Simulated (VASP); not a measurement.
# Sb (P6_3/mmc) in VASP: a series of runs

Sb is run at these levels: PBEsol; tasks: single point, relaxation of shape and atoms at fixed volume.

Program: VASP 6.6.1. These are calculated values, not measurements. Logs are shortened: lines on timing, memory, paths and dates and some standing lists are left out, and cuts for length are marked.

## 1. The cell of the first run

Symmetry: P6_3/mmc, No. 194, hexagonal system. Conventional cell: a = 2.664 Å, b = 2.664 Å, c = 4.251 Å, α = 90.00°, β = 90.00°, γ = 120.00°. Within 3.5 Å of Sb (site symmetry -6m2) lie 12 Sb at 2.62 to 2.66 Å.

This isn't the form of Sb at room conditions, which is rhombohedral.

## 2. Single point, PBEsol

File INCAR:

```
PREC = Accurate
ENCUT = 500
EDIFF = 1E-6
ISMEAR = -1
SIGMA = 0.1
LREAL = False
LASPH = True
NELM = 120
ALGO = Normal
ISIF = 2
LWAVE = False
LCHARG = True
GGA = PS
LELF = True
LVHAR = True
NBANDS = 12
GGA_COMPAT = False
```

File KPOINTS:

```
Automatic mesh
0
Gamma
  13 13 7
```

File POSCAR:

```
Sb
1.0
    2.6640508655      0.0000000000      0.0000000000
   -1.3320254328      2.3071357265      0.0000000000
    0.0000000000      0.0000000000      4.2506054859
Sb
2
Direct
    0.3333333333      0.6666666667      0.2500000000
    0.6666666667      0.3333333333      0.7500000000
```

Potentials or basis: VASP PAW PBE potentials, release 64 (Sb).

Launch:

```console
> cat potpaw_PBE.64/Sb/POTCAR > POTCAR
> mpirun -np 1 vasp_std > vasp.out
```

OUTCAR:

```text
PREC = Accurate
   ENCUT = 500
   EDIFF = 1E-6
   ISMEAR = -1
   LREAL = False
   LASPH = True
   NELM = 120
   ISIF = 2
   GGA = PS

 ion  position               nearest neighbor table
   1  0.333  0.667  0.250-   2 2.62   2 2.62   2 2.62   2 2.62   2 2.62   2 2.62   2 3.74   2 3.74
                             2 3.74   2 3.74   2 3.74   2 3.74
   2  0.667  0.333  0.750-   1 2.62   1 2.62   1 2.62   1 2.62   1 2.62   1 2.62   1 3.74   1 3.74
                             1 3.74   1 3.74   1 3.74   1 3.74

  LATTYP: Found a hexagonal cell.
 ALAT       =     2.6640508655
 C/A-ratio  =     1.5955421651

  Lattice vectors:

 A1 = (   2.6640508655,   0.0000000000,   0.0000000000)
 A2 = (  -1.3320254328,   2.3071357265,   0.0000000000)
 A3 = (   0.0000000000,   0.0000000000,   4.2506054859)

Analysis of symmetry for initial positions (statically):
=====================================================================
 Subroutine PRICEL returns:
 Original cell was already a primitive cell.

 Routine SETGRP: Setting up the symmetry group for a
 hexagonal supercell.

 Subroutine GETGRP returns: Found 24 space group operations
 (whereof 12 operations were pure point group operations)
 out of a pool of 24 trial point group operations.

The static configuration has the point symmetry D_3d.
 The point group associated with its full space group is D_6h.

Analysis of symmetry for dynamics (positions and initial velocities):
=====================================================================
 Subroutine PRICEL returns:
 Original cell was already a primitive cell.

 Routine SETGRP: Setting up the symmetry group for a
 hexagonal supercell.

 Subroutine GETGRP returns: Found 24 space group operations
 (whereof 12 operations were pure point group operations)
 out of a pool of 24 trial point group operations.

The dynamic configuration has the point symmetry D_3d.
 The point group associated with its full space group is D_6h.

 Subroutine INISYM returns: Found 24 space group operations
 (whereof 12 operations are pure point group operations),
 and found     1 'primitive' translations

----------------------------------------------------------------------------------------

                                     Primitive cell

  volume of cell :      26.1256

  direct lattice vectors                    reciprocal lattice vectors
     2.664050866  0.000000000  0.000000000     0.375368208  0.216718936  0.000000000
    -1.332025433  2.307135726  0.000000000     0.000000000  0.433437872  0.000000000
     0.000000000  0.000000000  4.250605486     0.000000000  0.000000000  0.235260601

  length of vectors
     2.664050866  2.664050866  4.250605486     0.433437872  0.433437872  0.235260601

  position of ions in fractional coordinates (direct lattice)
     0.333333333  0.666666667  0.250000000
     0.666666667  0.333333333  0.750000000

  ion indices of the primitive-cell ions
   primitive index   ion index
                 1           1
                 2           2

----------------------------------------------------------------------------------------

 KPOINTS: Automatic mesh

Automatic generation of k-mesh.
 Grid dimensions read from file:
 generate k-points for:   13   13    7

 Generating k-lattice:

  Cartesian coordinates                     Fractional coordinates (reciprocal lattice)
     0.028874478  0.016670687  0.000000000     0.076923077 -0.000000000  0.000000000
     0.000000000  0.033341375  0.000000000     0.000000000  0.076923077  0.000000000
     0.000000000  0.000000000  0.033608657     0.000000000  0.000000000  0.142857143

  Length of vectors
     0.033341375  0.033341375  0.033608657

  Shift w.r.t. Gamma in fractional coordinates (k-lattice)
     0.000000000  0.000000000  0.000000000

 Subroutine IBZKPT returns following result:
 ===========================================

 Found     84 irreducible k-points:

 Following reciprocal coordinates:
            Coordinates               Weight
  0.000000  0.000000  0.000000      1.000000
  0.076923  0.000000  0.000000      6.000000
  0.153846 -0.000000  0.000000      6.000000
  0.230769 -0.000000  0.000000      6.000000
  0.307692 -0.000000  0.000000      6.000000
  0.384615  0.000000  0.000000      6.000000
[... 16 lines left out ...]
  0.076923  0.000000  0.142857     12.000000
  0.153846 -0.000000  0.142857     12.000000
 [... further k-points ...]
   k-points           NKPTS =     84   k-points in BZ     NKDIM =     84   number of bands    NBANDS=     12
   number of dos      NEDOS =    301   number of ions     NIONS =      2
   total plane-waves  NPLWV =  12800
   dimension x,y,z NGX =    20 NGY =   20 NGZ =   32
   dimension x,y,z NGXF=    40 NGYF=   40 NGZF=   64
   ions per type =               2
   NGX,Y,Z   is equivalent  to a cutoff of  12.48, 12.48, 12.52 a.u.
   NGXF,Y,Z  is equivalent  to a cutoff of  24.96, 24.96, 25.03 a.u.
 SYSTEM =  unknown system
   PREC   = accura    normal or accurate (medium, high low for compatibility)
   ISTART =      0    job   : 0-new  1-cont  2-samecut
   ICHARG =      2    charge: 1-file 2-atom 10-const
   ISPIN  =      1    spin polarized calculation?
   LNONCOLLINEAR =      F non collinear calculations
   LSORBIT =      F    spin-orbit coupling
   LASPH  =      T    aspherical Exc in radial PAW
   ENCUT  =  500.0 eV  36.75 Ry    6.06 a.u.   4.86  4.86  7.75*2*pi/ulx,y,z
   NELM   =    120;   NELMIN=  2; NELMDL= -5     # of ELM steps
   EDIFF  = 0.1E-05   stopping-criterion for ELM
   LREAL  =      F    real-space projection
   EDIFFG = 0.1E-04   stopping-criterion for IOM
   NSW    =      0    number of steps for IOM
   IBRION =     -1    ionic relax: 0-MD 1-quasi-New 2-CG
   NFREE  =      0    steps in history (QN), initial steepest desc. (CG)
   ISIF   =      2    stress and relaxation
   ISYM   =      2    0-nonsym 1-usesym 2-fastsym
   POTIM  = 0.5000    time-step for ionic-motion
   TEBEG  =    0.0;   TEEND  =   0.0 temperature during run
   PSTRESS=    0.0 pullay stress
   NELECT =      10.0000    total number of electrons
   NUPDOWN=      -1.0000    fix difference up-down
   EMIN   =  10.00;   EMAX   =-10.00  energy-range for DOS
   EFERMI =   0.00;   METHOD = LEGACY
   ISMEAR =    -1;   SIGMA  =   0.10  broadening in eV -4-tet -1-fermi 0-gaus
   EFERMI_NEDOS =   21; number of points for ismear=-14 and -15
   IALGO  =     38    algorithm
   IMIX   =      4    mixing-type and parameters
     AMIX     =   0.40;   BMIX     =  1.00
     AMIX_MAG =   1.60;   BMIX_MAG =  1.00
  volume/ion in A,a.u.               =      13.06        88.15
  Fermi-wavevector in a.u.,A,eV,Ry     =   1.188646  2.246216 19.223403  1.412880
  Thomas-Fermi vector in A             =   2.324771
   LORBIT       =      0    0 simple, 1 ext, 2 COOP (PROOUT), +10 PAW based schemes
   GGA     = PS    functional components
   LHFCALC =     F    Hartree Fock is set to
   AEXX    =    0.0000 exact exchange contribution
   IVDW    =     0    specifies the selected vdW correction
   LEPSILON=     F    determine dielectric tensor
   LRPA    =     F    only Hartree local field effects (RPA)
 non-spin polarized calculation
  energy-cutoff  :      500.00
  volume of cell :       26.13
 maximum number of plane-waves:       683
 NGX is ok and might be reduce to    20

 number of electron      10.0000001 magnetization

 Free energy of the ion-electron system (eV)
  ---------------------------------------------------
  ext. energy  EPLUGINS =         0.00000000
  ---------------------------------------------------
  free energy    TOTEN  =         1.45231511 eV

  energy without entropy =        1.48228939  energy(sigma->0) =        1.46730225

 E-fermi :  21.8500     XC(G=0): -13.7546

 val. band max:       21.8459314956   @ k =   0.3077   0.2308   0.1429
 cond. band min:      21.8681397328   @ k =   0.2308   0.2308   0.2857
 fundamental gap:      0.0222082372
 Fermi energy:        21.8499857380

 k-point     1 :       0.0000    0.0000    0.0000
  band No.  band energies     occupation
      1       0.3403      2.00000
      2       9.6263      2.00000
      3      10.2855      2.00000
      4      28.9517      0.00000
      5      28.9517      0.00000
      6      29.8088      0.00000
      7      31.3702      0.00000
      8      31.3721      0.00000
      9      31.3721      0.00000
     10      32.4361      0.00000
     11      35.6095      0.00000
     12      36.1083      0.00000

 k-point     2 :       0.0769    0.0000    0.0000
  band No.  band energies     occupation
      1       0.5281      2.00000
      2       9.8463      2.00000
      3      10.4398      2.00000
      4      26.4872      0.00000
      5      27.7362      0.00000
      6      29.1046      0.00000
      7      32.0485      0.00000
      8      32.3891      0.00000
      9      32.6745      0.00000
     10      33.4976      0.00000
     11      33.9555      0.00000
     12      35.0589      0.00000

 k-point     3 :       0.1538   -0.0000    0.0000
  band No.  band energies     occupation
      1       1.0937      2.00000
      2      10.4986      2.00000
      3      10.9085      2.00000
      4      22.9033      0.00005
      5      25.9387      0.00000
      6      28.3558      0.00000
      7      30.5655      0.00000
      8      31.3073      0.00000
      9      32.7984      0.00000
     10      33.6093      0.00000
     11      34.3932      0.00000
     12      34.4044      0.00000
[... 286 lines left out ...]
 k-point    23 :       0.0769    0.0000    0.1429
  band No.  band energies     occupation
      1       0.7191      2.00000
      2       7.5574      2.00000
      3      13.1014      2.00000
      4      26.6490      0.00000
      5      27.9188      0.00000
      6      29.1511      0.00000
      7      30.5802      0.00000
      8      31.6199      0.00000
      9      32.2683      0.00000
     10      32.5770      0.00000
     11      34.1029      0.00000
     12      34.4626      0.00000

 k-point    24 :       0.1538   -0.0000    0.1429
  band No.  band energies     occupation
      1       1.2854      2.00000
      2       8.1348      2.00000
      3      13.6360      2.00000
      4      23.0825      0.00001
      5      26.1469      0.00000
      6      28.3406      0.00000
      7      29.0602      0.00000
      8      31.0894      0.00000
      9      31.9969      0.00000
     10      32.5007      0.00000
     11      33.7131      0.00000
     12      34.7749      0.00000

 [... further k-points ...]

------------------------ aborting loop because EDIFF is reached ----------------------------------------

  FORCE on cell =-STRESS in cart. coord.  units (eV):
  Direction    XX          YY          ZZ          XY          YZ          ZX
  --------------------------------------------------------------------------------------
  -------------------------------------------------------------------------------------
  Total       39.2434089     39.2434089     39.2451083     -0.0000000      0.0000000      0.0000000
  in kB     2406.6384571   2406.6384571   2406.7426766     -0.0000001      0.0000000      0.0000000
  external PRESSURE =    2406.6731969 kB  Pullay stress =       0.0000000 kB

 VOLUME and BASIS-vectors are now :
 -----------------------------------------------------------------------------
  energy-cutoff  :      500.00
  volume of cell :       26.13
      direct lattice vectors                 reciprocal lattice vectors
     2.664050866  0.000000000  0.000000000     0.375368208  0.216718936  0.000000000
    -1.332025433  2.307135726  0.000000000     0.000000000  0.433437872  0.000000000
     0.000000000  0.000000000  4.250605486     0.000000000  0.000000000  0.235260601

 POSITION                                       TOTAL-FORCE (eV/Angst)
 -----------------------------------------------------------------------------------
     -0.00000      1.53809      1.06265         0.000000      0.000000      0.000000
      1.33203      0.76905      3.18795        -0.000000      0.000000      0.000000
 -----------------------------------------------------------------------------------
    total drift:                               -0.000000      0.000000      0.000000

  FREE ENERGIE OF THE ION-ELECTRON SYSTEM (eV)
  ---------------------------------------------------
  free  energy   TOTEN  =         1.4523151063 eV

  energy  without entropy=        1.4822893899  energy(sigma->0) =        1.46730225
```

Wall time 18 s (1 thread of Intel Xeon 8481C, shared host); peak memory 0.15 GiB.

What came out:

* Free energy: 1.4523 eV
* Pressure: 240.7 GPa
* Band gap on the k mesh: zero (bands 5 and 6 overlap by 14.24 eV)

Caveat: the cell stands under pressure; the PAW data sets were made with another functional, which shifts forces and pressure a little; spin-orbit coupling is left out, which moves the levels of the heavy elements.

[end of part 1 of 2]

The gap in the log of VASP goes by the Fermi energy; the results here count the filled bands.